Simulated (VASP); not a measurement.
Crystal: TaGa.

```xyz
2
Lattice="0.0000 2.6831 2.6831 2.6831 0.0000 2.6831 2.6831 2.6831 0.0000" Properties=species:S:1:pos:R:3 pbc="T T T"
Ga    0.0000    0.0000    0.0000
Ta    2.6831    2.6831    2.6831
```

Base run:

```yaml
Program: VASP 6.6.1
Functional: RPBE
Potentials_or_basis: VASP PAW PBE potentials, release 64 (Ga_d, Ta_pv)
Cutoff: 500 eV
k_mesh: 6 × 6 × 6
Occupations: fermi-dirac, width 0.005 eV
Spin: no spin polarisation
```

Its results: band gap on the k mesh zero (bands 12 and 13 overlap by 1.58 eV); pressure -5.9 GPa.

Task: The run is repeated on the same cell with these changes: functional from RPBE to PBE; occupations from fermi-dirac, width 0.005 eV to fermi-dirac, width 0.0133 eV. What comes out?

Result: Band gap on the k mesh zero (bands 12 and 13 overlap by 1.60 eV); pressure -8.6 GPa.

Caveats: the cell stands under tension; spin-orbit coupling is left out, which moves the levels of the heavy elements; the PAW data sets were made with another functional, which shifts forces and pressure a little (at least some runs).

Wall times with 2 atoms in the input: RPBE single point, 11 s; PBE single point, 12 s. They ran on one MPI rank of Intel Xeon 8481C. Launch command: `mpirun -np 1 vasp_std > vasp.out`. The times give a sense of scale, and aren't a controlled comparison. The hosts were shared with other jobs.
